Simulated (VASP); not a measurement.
Input of a VASP 6.6.1 run:

INCAR

```
ALGO = Normal ; EDIFF = 1E-6
ENCUT = 600 ; GGA = PE
GGA_COMPAT = False ; ISIF = 2
ISMEAR = 0 ; LASPH = True
LCHARG = False ; LREAL = False
LWAVE = False ; NBANDS = 22
NELM = 120 ; PREC = Accurate
SIGMA = 0.2
```

Contents of KPOINTS:

```
k-points
0
Gamma
  6 6 5
```

File POSCAR:

```
TaSnO
1.0
    4.6659290205      0.0000000000      0.0000000000
   -2.3329645103      4.0408130640      0.0000000000
    0.0000000000      0.0000000000      2.9089381445
Ta Sn O
1 1 1
Direct
    0.3333333333      0.6666666667      0.5000000000
    0.6666666667      0.3333333333      0.5000000000
    0.0000000000      0.0000000000      0.0000000000
```

Potentials or basis: VASP PAW PBE potentials, release 64 (Ta_pv, Sn_d, O).

Command:

```console
$ cat potpaw_PBE.64/Ta_pv/POTCAR potpaw_PBE.64/Sn_d/POTCAR potpaw_PBE.64/O/POTCAR > POTCAR
$ mpirun -np 1 vasp_std > vasp.out
```

(1) Predict the band gap on the k mesh.

(2) Predict the pressure.

## Answers

(1) zero (an odd number of electrons rules out a gap without spin polarisation).

(2) 0.0 GPa.

Caveat: the k points lie up to 0.43 Å⁻¹ apart, too coarse for converged energies and pressures of a metal; spin-orbit coupling is left out, which moves the levels of the heavy elements.

Time and hardware: the PBE single point behind this (3 atoms in its input) needed 29 s of wall time on one MPI rank of Intel Xeon 8481C. The host was shared, so the time is rough.
